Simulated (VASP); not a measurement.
The system is Ga.

```xyz
4
Lattice="2.8314 0.0000 0.0000 -1.3744 2.5580 0.0000 -0.2990 -1.1034 10.5699" Properties=species:S:1:pos:R:3 pbc="T T T"
Ga   -0.7325    1.7220    1.3303
Ga    0.5169    1.1438    6.6204
Ga    0.6410    0.3107    3.9496
Ga    1.8904   -0.2674    9.2397
```

```yaml
Program: VASP 6.6.1
Task: relaxation of cell and atoms
Functional: PBE
Potentials_or_basis: VASP PAW PBE potentials, release 64 (Ga_d)
Cutoff: 600 eV
k_mesh: 8 × 6 × 2
Occupations: gaussian, width 0.1 eV
Spin: no spin polarisation
```

At the start: pressure -0.2 GPa; volume 19.14 Å³/atom.

Task: How do energy, volume and symmetry change on relaxing?

Result: Over 7 steps the energy falls by 15.4 meV/atom and the volume is 19.00 Å³/atom (-0.7 %); space group P-1 (No. 2, to 0.1 Å) before and after.

The path:
```
step  energy change (eV)  largest force (eV/Å)  pressure (GPa)  volume (Å³)
   1              0.0000                0.0386           -0.22        76.55
   2             -0.0249                0.0296           -0.12        76.25
   3             -0.0419                0.0174            0.63        75.23
   4             -0.0497                0.0315            0.29        75.66
   5             -0.0603                0.0161            0.19        75.78
   6             -0.0604                0.0133            0.18        75.80
   7             -0.0617                0.0125            0.07        75.99
```

Final structure:
```
Ga
1.0
     2.76479    0.07311   -0.02666
    -1.27649    2.60667   -0.01197
    -0.41928   -1.25032   10.42481
Ga
4
Direct
  0.10859 0.72846 0.12662
  0.59779 0.71834 0.62707
  0.40221 0.28166 0.37293
  0.89141 0.27154 0.87338
```

Caveat: the k points lie up to 0.39 Å⁻¹ apart in the final cell, too coarse for converged energies and pressures of a metal.

Run time: the PBE cell relaxation behind this (4 atoms in its input) needed 11 min of wall time on one MPI rank of Intel Xeon Platinum 8488C (Sapphire Rapids). Launch command: `mpirun -np 1 vasp_std > vasp.out`. The host was shared, so the time is rough.
